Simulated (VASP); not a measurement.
Here is a VASP 6.6.1 calculation.

Contents of INCAR:

```
PREC = Accurate
ENCUT = 520
EDIFF = 1E-6
ISMEAR = -1
SIGMA = 0.02
LREAL = Auto
LASPH = T
NELM = 80
ALGO = Normal
ISIF = 2
LWAVE = F
LCHARG = F
GGA = PS
NBANDS = 52
```

File KPOINTS:

```
Automatic mesh
0
Gamma
  2 2 2
```

The input POSCAR:

```
TiSi16
1.0
    0.0000000000      5.4300000000      5.4300000000
    5.4300000000      0.0000000000      5.4300000000
    5.4300000000      5.4300000000      0.0000000000
Si Ti
16 1
Direct
   -0.0012995396     -0.0134630755     -0.0018534991
    0.1425157459      0.0731212707      0.1416879374
   -0.0008395028     -0.0146825967      0.5160982505
    0.1120527624      0.1379971455      0.6243395028
    0.0187619705      0.4443407919      0.0183698895
    0.1137683241      0.6126740331      0.1136348066
   -0.0286835175      0.5111343462      0.5082129834
    0.1144742173      0.6113011050      0.6594854512
    0.5169357274     -0.0156224678     -0.0010668508
    0.6248127072      0.1370147330      0.1121635359
    0.4824474217      0.0512282689      0.4824428177
    0.6251662063      0.1360015654      0.6250921731
    0.5082558932      0.5101899632     -0.0281800184
    0.6597287293      0.6101819521      0.1148320442
    0.5086969613      0.5090829650      0.5090844383
    0.6064557090      0.6778188766      0.6070772560
    0.2830516575      0.6507529466      0.2827400552
```

Potentials or basis: VASP PAW PBE potentials, release 64 (Si, Ti_sv).

Launch:

```bash
$ cat potpaw_PBE.64/Si/POTCAR potpaw_PBE.64/Ti_sv/POTCAR > POTCAR
$ mpirun -np 1 vasp_std > vasp.out
```

**Question.** Estimate the pressure.

**Answer.** 2.3 GPa.

**Question.** Predict the band gap on the k mesh.

**Answer.** Zero (bands 38 and 39 overlap by 0.30 eV).

**Question.** What does it give for the largest force?

**Answer.** 1.999 eV/Å.

Stress tensor (GPa, compression positive):
```
 2.29  0.56 -0.55
 0.56  2.26  0.57
-0.55  0.57  2.30
```

Caveat: the k points lie up to 0.50 Å⁻¹ apart; the PAW data sets were made with another functional, which shifts forces and pressure a little.

Run time: the PBEsol single point behind this (17 atoms in its input) took 4.6 min on one MPI rank of Intel Xeon Platinum 8259CL (Skylake/Cascade Lake). The host was shared, so the time is rough.
